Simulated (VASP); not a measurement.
Runs of VASP 6.6.1 on Hg. The structure is that of space group P6_3/mmc (No. 194), or close to it. The cells are those of the table. 

```csv
cell,further INCAR settings,gap on the mesh (eV),pressure (GPa)
"a = 3.028, b = 3.028, c = 5.155 Å, angles 90.0, 90.0, 120.0°, 2 atoms",ALGO = Fast; EDIFF = 1e-06; NBANDS = 19,none,4.8
"a = 3.049, b = 3.049, c = 5.086 Å, angles 90.0, 90.0, 120.0°, 2 atoms",ALGO = Fast; EDIFF = 1e-06; NBANDS = 19,none,4.9
"a = 3.069, b = 3.069, c = 5.019 Å, angles 90.0, 90.0, 120.0°, 2 atoms",ALGO = Fast; EDIFF = 1e-06; NBANDS = 19,none,4.9
"a = 3.153, b = 3.153, c = 4.855 Å, angles 90.0, 90.0, 120.0°, 2 atoms",ALGO = Fast; EDIFF = 1e-07; NBANDS = 19,none,(b)
"a = 3.196, b = 3.196, c = 4.727 Å, angles 90.0, 90.0, 120.0°, 2 atoms",ALGO = Fast; EDIFF = 1e-06; NBANDS = 19,none,3.7
"a = 3.173, b = 3.173, c = 4.694 Å, angles 90.0, 90.0, 120.0°, 2 atoms",ALGO = Fast; EDIFF = 1e-07; NBANDS = 19,none,(a)
"a = 3.131, b = 3.131, c = 4.821 Å, angles 90.0, 90.0, 120.0°, 2 atoms",ALGO = Fast; EDIFF = 1e-06; NBANDS = 19,none,5.2
"a = 3.152, b = 3.152, c = 4.758 Å, angles 90.0, 90.0, 120.0°, 2 atoms",ALGO = Fast; EDIFF = 1e-07; NBANDS = 19,none,5.3
```

Alike in all rows: task single point; level PBEsol+D3(BJ); potentials or basis VASP PAW PBE potentials, release 64 (Hg); no spin polarisation; k mesh 18 × 18 × 10; cutoff (eV) 520; smearing gaussian 0.15 eV.

Q: Estimate the missing entries.

A: (a) 5.4; (b) 3.5.

Caveats: the cell stands under pressure; the PAW data sets were made with another functional, which shifts forces and pressure a little; spin-orbit coupling is left out, which moves the levels of the heavy elements.

A k mesh can miss the band edges, and the runs leave out spin-orbit coupling on Hg.

A gap of «none» marks levels without a gap at the run's occupations.

Cost: 8 timed runs behind this (PBEsol+D3(BJ) single point; inputs of 2 atoms) took 48 to 58 s of wall time each (median 53 s), on one MPI rank of Intel Xeon Platinum 8488C (Sapphire Rapids). Launch command: `mpirun -np 1 vasp_std > vasp.out`. The hosts were shared with other jobs.
